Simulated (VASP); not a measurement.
Runs of VASP 6.6.1 on Co. The structure is that of space group P6/mmm (No. 191), or close to it. The cells are those of the table. This isn't the form of Co at room conditions, which is hcp.

```tsv
cell	k mesh	gap on the mesh (eV)	pressure (GPa)	moment (μB)
a = 3.909, b = 3.909, c = 2.406 Å, angles 90.0, 90.0, 120.0°, 3 atoms	10 × 10 × 14	none	8.2	4.83
a = 3.963, b = 3.963, c = 2.439 Å, angles 90.0, 90.0, 120.0°, 3 atoms	9 × 9 × 13	none	-0.7	4.97
a = 3.854, b = 3.854, c = 2.372 Å, angles 90.0, 90.0, 120.0°, 3 atoms	10 × 10 × 14	none	(a)	(c)
a = 3.798, b = 3.798, c = 2.337 Å, angles 90.0, 90.0, 120.0°, 3 atoms	10 × 10 × 14	none	33.9	(b)
```

Alike in all rows: task single point; level PBE; potentials or basis VASP PAW PBE potentials, release 64 (Co); spin collinear, ferromagnetic start; cutoff (eV) 520; smearing fermi-dirac 0.05 eV.

Question: Estimate the missing entries.

Answer: (a) 19.5; (b) 4.63; (c) 4.75.

Caveats: the cell stands under pressure (at least some runs).

A gap of «none» marks levels without a gap at the run's occupations.

Time and hardware: 4 timed runs behind this (PBE single point; inputs of 3 atoms) took 3.8 to 6.4 min of wall time each, on one MPI rank of virtual AMD Turin. Launch command: `mpirun -np 1 vasp_std > vasp.out`. The hosts were shared with other jobs, which can slow a run.
